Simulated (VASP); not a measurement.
# FH: single point with PBE+D3(BJ)

FH, in a box:

```
CELL_PARAMETERS angstrom
6.20149 0.00000 0.00000
-3.10075 5.37065 0.00000
0.00000 0.00000 24.32937
ATOMIC_POSITIONS crystal
F 0.15618 0.16392 0.68312
H 0.08311 0.08503 0.64938
```

```
Program                : VASP 6.6.1
Task                   : single point
Functional             : PBE
Dispersion             : D3(BJ)
Potentials or basis    : VASP PAW PBE potentials, release 64 (F_h, H_h)
Cutoff                 : 1010 eV
k mesh                 : 4 × 4 × 1
Occupations            : gaussian, width 0.1 eV
Spin                   : no spin polarisation
Dipole correction      : yes
Further INCAR settings : ALGO = Normal; EDIFF = 1e-06; NBANDS = 11; NELMDL = -8
```

The largest force is 0.846 eV/Å, the gap between the frontier levels is 7.81 eV and the dispersion energy per atom is -0.002 eV.

Forces in eV/Å, atoms in the order of the input:
```
F   -0.162 -0.328 -0.762
H    0.162  0.328  0.762
```

Levels at points of the mesh, in eV from the valence-band top:
| k point | band 1 | band 2 | band 3 | band 4 | band 5 | band 6 | band 7 | band 8 | band 9 |
| --- | --- | --- | --- | --- | --- | --- | --- | --- | --- |
| (0.00, 0.00, 0.00) | -20.34 | -3.76 | 0.00 | 0.00 | 7.81 | 8.86 | 9.55 | 10.24 | 10.46 |
| (0.50, 0.00, 0.00) | -20.34 | -3.76 | -0.01 | 0.00 | 8.49 | 9.79 | 10.14 | 10.25 | 10.81 |
| (0.00, 0.50, 0.00) | -20.34 | -3.76 | -0.01 | 0.00 | 8.49 | 9.80 | 10.14 | 10.25 | 10.81 |
| (0.50, 0.50, 0.00) | -20.34 | -3.76 | -0.01 | 0.00 | 8.48 | 9.79 | 10.14 | 10.25 | 10.80 |

It took 19 min on 1 thread of AMD EPYC 7R43 64-Core Processor (Zen 3), with other jobs on the host, peak memory 1.7 GiB.
